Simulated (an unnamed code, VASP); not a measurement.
**W: VASP beside the unnamed code**

```
W
1.0
    -1.94201    1.94222    1.36123
     1.94222   -1.94201    1.36123
     3.22819    3.22819   -1.36084
W
2
Direct
  0.00004 0.99996 0.00000
  0.74996 0.25004 0.50000
```

Alike in both runs: task single point; functional BLYP; k mesh 15 × 15 × 8; occupations fermi-dirac, width 0.1 eV; no spin polarisation.

|  | VASP | unnamed code |
| --- | --- | --- |
| version | VASP 6.6.1 | unnamed code |
| potentials or method | VASP PAW PBE potentials, release 64 (W_sv) | plane waves (420 eV) with PAW, scalar-relativistic |
| plane-wave cutoff (eV) | 520 | 420 |
| valence electrons in the cell | 28 | 28 |

VASP gave:

| Item | Value |
| --- | --- |
| pressure (GPa) | 1.4 |

**Question.** Which values does the unnamed code return?

**Answer.** Pressure (GPa): 0.0.

VASP's potentials were made for PBE, not for BLYP. The functional is the same, so the differences come from potentials, cutoffs and numerics.

Neither program's run includes spin-orbit coupling.

Time and hardware:

|  | VASP | unnamed code |
| --- | --- | --- |
| wall time | not given | 5.9 s |
| run on | 1 core | 2 threads |
| processor | AMD EPYC 7R13 (Zen 3) | Intel Xeon 6975P-C (Granite Rapids) |
| launch command | `mpirun -np 1 vasp_std > vasp.out` | `dft run input.yaml --threads 2 --pin off --max-ram 5120MiB --backend cpu --events-out ev --progress --plain --runs-dir out` |

Each run was timed once on a shared host, so it is rough. A time includes anything else that the run computed. The unnamed code was a development build.
